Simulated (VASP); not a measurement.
Here is a VASP 6.6.1 calculation.

File INCAR:

```
PREC = Accurate
ENCUT = 520
EDIFF = 1E-6
ISMEAR = 0
SIGMA = 0.2
LREAL = F
LASPH = T
NELM = 100
ALGO = Fast
ISIF = 2
LWAVE = F
LCHARG = T
GGA = PE
LELF = T
LVHAR = T
NBANDS = 29
```

File KPOINTS:

```
regular mesh
0
Gamma
  6 6 4
```

POSCAR

```
RbCd
1.0
    0.0000000000      4.5496686870      0.0000000000
    0.0000000000      0.0000000000      4.5496686870
    9.0993373740      0.0000000000      0.0000000000
Rb Cd
2 2
Direct
    0.5000000000      0.5000000000      0.2500000000
    0.5000000000      0.5000000000      0.7500000000
    0.0000000000      0.0000000000      0.0000000000
    0.0000000000      0.0000000000      0.5000000000
```

Potentials or basis: VASP PAW PBE potentials, release 64 (Rb_sv, Cd).

Launch:

```sh
$ cat potpaw_PBE.64/Rb_sv/POTCAR potpaw_PBE.64/Cd/POTCAR > POTCAR
$ mpirun -np 1 vasp_std > vasp.out
```

Task: Predict the band gap on the k mesh.

Result: Zero (bands 21 and 22 overlap by 1.34 eV).

Task: Predict the pressure.

Result: 0.1 GPa.

Time and hardware: the PBE single point behind this (4 atoms in its input) took 3.4 min of wall time on one MPI rank of Intel Xeon Platinum 8375C (Ice Lake). The host was shared with other jobs, which can slow a run.
